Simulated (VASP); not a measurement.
# TaN (Fm-3m) in VASP: a series of runs, part 2 of 2

VASP 6.6.1.

## Step 3: Single point, LDA

The input, INCAR:

```
SYSTEM = TaN
ALGO = Normal
EDIFF = 1E-6
ENCUT = 600
GGA_COMPAT = .False.
ISIF = 2
ISMEAR = 0
LASPH = .True.
LCHARG = .True.
LELF = .True.
LREAL = .False.
LVHAR = .True.
LWAVE = .False.
NBANDS = 15
NELM = 120
PREC = Accurate
SIGMA = 0.1
```

The input, KPOINTS:

```
k-points
0
Gamma
  16 16 16
  0 0 0
```

The input, POSCAR:

```
TaN
1.0
    0.0000000000      2.1738402912      2.1738402912
    2.1738402912      0.0000000000      2.1738402912
    2.1738402912      2.1738402912      0.0000000000
Ta N
1 1
Direct
    0.0000000000      0.0000000000      0.0000000000
    0.5000000000      0.5000000000      0.5000000000
```

Potentials or basis: VASP PAW LDA potentials, release 64 (Ta_pv, N).

The run is started by

```
$ cat potpaw_LDA.64/Ta_pv/POTCAR potpaw_LDA.64/N/POTCAR > POTCAR
$ mpirun -np 1 vasp_std > vasp.out
```

OUTCAR:

```text
SYSTEM = TaN
   EDIFF = 1E-6
   ENCUT = 600
   ISIF = 2
   ISMEAR = 0
   LASPH = .True.
   LREAL = .False.
   NELM = 120
   PREC = Accurate

 ion  position               nearest neighbor table
   1  0.000  0.000  0.000-   2 2.17   2 2.17   2 2.17   2 2.17   2 2.17   2 2.17
   2  0.500  0.500  0.500-   1 2.17   1 2.17   1 2.17   1 2.17   1 2.17   1 2.17

  LATTYP: Found a face centered cubic cell.
 ALAT       =     4.3476805824

  Lattice vectors:

 A1 = (   0.0000000000,   2.1738402912,   2.1738402912)
 A2 = (   2.1738402912,   0.0000000000,   2.1738402912)
 A3 = (   2.1738402912,   2.1738402912,   0.0000000000)

Analysis of symmetry for initial positions (statically):
=====================================================================
 Subroutine PRICEL returns:
 Original cell was already a primitive cell.

 Routine SETGRP: Setting up the symmetry group for a
 face centered cubic supercell.

 Subroutine GETGRP returns: Found 48 space group operations
 (whereof 48 operations were pure point group operations)
 out of a pool of 48 trial point group operations.

The static configuration has the point symmetry O_h .

Analysis of symmetry for dynamics (positions and initial velocities):
=====================================================================
 Subroutine PRICEL returns:
 Original cell was already a primitive cell.

 Routine SETGRP: Setting up the symmetry group for a
 face centered cubic supercell.

 Subroutine GETGRP returns: Found 48 space group operations
 (whereof 48 operations were pure point group operations)
 out of a pool of 48 trial point group operations.

The dynamic configuration has the point symmetry O_h .

 Subroutine INISYM returns: Found 48 space group operations
 (whereof 48 operations are pure point group operations),
 and found     1 'primitive' translations

----------------------------------------------------------------------------------------

                                     Primitive cell

  volume of cell :      20.5453

  direct lattice vectors                    reciprocal lattice vectors
     0.000000000  2.173840291  2.173840291    -0.230007697  0.230007697  0.230007697
     2.173840291  0.000000000  2.173840291     0.230007697 -0.230007697  0.230007697
     2.173840291  2.173840291  0.000000000     0.230007697  0.230007697 -0.230007697

  length of vectors
     3.074274422  3.074274422  3.074274422     0.398385018  0.398385018  0.398385018

  position of ions in fractional coordinates (direct lattice)
     0.000000000  0.000000000  0.000000000
     0.500000000  0.500000000  0.500000000

  ion indices of the primitive-cell ions
   primitive index   ion index
                 1           1
                 2           2

----------------------------------------------------------------------------------------

 KPOINTS: k-points

Automatic generation of k-mesh.
 Grid dimensions read from file:
 generate k-points for:   16   16   16

 Generating k-lattice:

  Cartesian coordinates                     Fractional coordinates (reciprocal lattice)
    -0.014375481  0.014375481  0.014375481     0.062500000  0.000000000  0.000000000
[... 42 lines left out ...]
   number of dos      NEDOS =    301   number of ions     NIONS =      2
   total plane-waves  NPLWV =  21952
   dimension x,y,z NGX =    28 NGY =   28 NGZ =   28
   dimension x,y,z NGXF=    56 NGYF=   56 NGZF=   56
   ions per type =               1   1
   NGX,Y,Z   is equivalent  to a cutoff of  15.14, 15.14, 15.14 a.u.
   NGXF,Y,Z  is equivalent  to a cutoff of  30.28, 30.28, 30.28 a.u.
 SYSTEM =  TaN
   PREC   = accura    normal or accurate (medium, high low for compatibility)
   ISTART =      0    job   : 0-new  1-cont  2-samecut
   ICHARG =      2    charge: 1-file 2-atom 10-const
   ISPIN  =      1    spin polarized calculation?
   LNONCOLLINEAR =      F non collinear calculations
   LSORBIT =      F    spin-orbit coupling
   LASPH  =      T    aspherical Exc in radial PAW
   ENCUT  =  600.0 eV  44.10 Ry    6.64 a.u.   6.14  6.14  6.14*2*pi/ulx,y,z
   NELM   =    120;   NELMIN=  2; NELMDL= -5     # of ELM steps
   EDIFF  = 0.1E-05   stopping-criterion for ELM
   LREAL  =      F    real-space projection
   EDIFFG = 0.1E-04   stopping-criterion for IOM
   NSW    =      0    number of steps for IOM
   IBRION =     -1    ionic relax: 0-MD 1-quasi-New 2-CG
   NFREE  =      0    steps in history (QN), initial steepest desc. (CG)
   ISIF   =      2    stress and relaxation
   ISYM   =      2    0-nonsym 1-usesym 2-fastsym
   POTIM  = 0.5000    time-step for ionic-motion
   TEBEG  =    0.0;   TEEND  =   0.0 temperature during run
   PSTRESS=    0.0 pullay stress
   NELECT =      16.0000    total number of electrons
   NUPDOWN=      -1.0000    fix difference up-down
   EMIN   =  10.00;   EMAX   =-10.00  energy-range for DOS
   EFERMI =   0.00;   METHOD = LEGACY
   ISMEAR =     0;   SIGMA  =   0.10  broadening in eV -4-tet -1-fermi 0-gaus
   EFERMI_NEDOS =   21; number of points for ismear=-14 and -15
   IALGO  =     38    algorithm
   IMIX   =      4    mixing-type and parameters
     AMIX     =   0.40;   BMIX     =  1.00
     AMIX_MAG =   1.60;   BMIX_MAG =  1.00
  volume/ion in A,a.u.               =      10.27        69.32
  Fermi-wavevector in a.u.,A,eV,Ry     =   1.506181  2.846270 30.865925  2.268581
  Thomas-Fermi vector in A             =   2.616932
   LORBIT       =      0    0 simple, 1 ext, 2 COOP (PROOUT), +10 PAW based schemes
   GGA     = CA    functional components
   LHFCALC =     F    Hartree Fock is set to
   AEXX    =    0.0000 exact exchange contribution
   IVDW    =     0    specifies the selected vdW correction
   LEPSILON=     F    determine dielectric tensor
   LRPA    =     F    only Hartree local field effects (RPA)
 non-spin polarized calculation
 Gauss-broadening in eV      SIGMA  =   0.10
  energy-cutoff  :      600.00
  volume of cell :       20.55
 maximum number of plane-waves:       701
 NGX is ok and might be reduce to    28

 number of electron      16.0000001 magnetization

 Free energy of the ion-electron system (eV)
  ---------------------------------------------------
  ext. energy  EPLUGINS =         0.00000000
  ---------------------------------------------------
  free energy    TOTEN  =       -24.14802379 eV

  energy without entropy =      -24.14251614  energy(sigma->0) =      -24.14526997

 E-fermi :   9.7892     XC(G=0): -13.8488

 val. band max:        9.7769444795   @ k =  -0.3125   0.3750   0.1875
 cond. band min:       9.7954444933   @ k =  -0.3125   0.3125   0.1250
 fundamental gap:      0.0185000137
 Fermi energy:         9.7891946090

 k-point     1 :       0.0000    0.0000    0.0000
  band No.  band energies     occupation
      1     -25.6960      2.00000
      2     -25.6960      2.00000
      3     -25.6960      2.00000
      4      -9.0928      2.00000
      5       5.9315      2.00000
      6       5.9315      2.00000
      7       5.9315      2.00000
      8       7.5681      2.00000
      9       7.5681      2.00000
     10       7.5681      2.00000
     11       9.8032      0.84332
     12       9.8032      0.84332
     13      11.8321      0.00000
     14      19.2955      0.00000
[... 401 lines left out ...]
      2     -25.7217      2.00000
      3     -25.6982      2.00000
      4      -8.8213      2.00000
      5       4.6916      2.00000
      6       4.9791      2.00000
      7       5.3459      2.00000
      8       7.7499      2.00000
      9       8.0000      2.00000
     10       8.3141      2.00000
     11      10.2826      0.00000
     12      11.1652      0.00000
     13      12.5893      0.00000
     14      20.0936      0.00000
     15      21.2771      0.00000

 [... further k-points ...]

------------------------ aborting loop because EDIFF is reached ----------------------------------------

  FORCE on cell =-STRESS in cart. coord.  units (eV):
  Direction    XX          YY          ZZ          XY          YZ          ZX
  --------------------------------------------------------------------------------------
  -------------------------------------------------------------------------------------
  Total        0.2845208      0.2845208      0.2845208      0.0000000      0.0000000      0.0000000
  in kB       22.1876719     22.1876719     22.1876719      0.0000000      0.0000000      0.0000000
  external PRESSURE =      22.1876719 kB  Pullay stress =       0.0000000 kB

 VOLUME and BASIS-vectors are now :
 -----------------------------------------------------------------------------
  energy-cutoff  :      600.00
  volume of cell :       20.55
      direct lattice vectors                 reciprocal lattice vectors
     0.000000000  2.173840291  2.173840291    -0.230007697  0.230007697  0.230007697
     2.173840291  0.000000000  2.173840291     0.230007697 -0.230007697  0.230007697
     2.173840291  2.173840291  0.000000000     0.230007697  0.230007697 -0.230007697

 POSITION                                       TOTAL-FORCE (eV/Angst)
 -----------------------------------------------------------------------------------
      0.00000      0.00000      0.00000         0.000000     -0.000000     -0.000000
      2.17384      2.17384      2.17384        -0.000000      0.000000      0.000000
 -----------------------------------------------------------------------------------
    total drift:                                0.000000      0.000000      0.000000

  FREE ENERGIE OF THE ION-ELECTRON SYSTEM (eV)
  ---------------------------------------------------
  free  energy   TOTEN  =       -24.1480237900 eV

  energy  without entropy=      -24.1425161428  energy(sigma->0) =      -24.14526997
```

Wall time 48 s (1 thread of Intel Xeon (Emerald Rapids), shared host); peak memory 0.19 GiB.

What came out:

- Free energy: -24.1480 eV
- Pressure: 2.2 GPa
- Band gap on the k mesh: zero (bands 8 and 9 overlap by 4.22 eV)

Caveat: spin-orbit coupling is left out, which moves the levels of the heavy elements.

The gap in the log of VASP goes by the Fermi energy; the results here count the filled bands.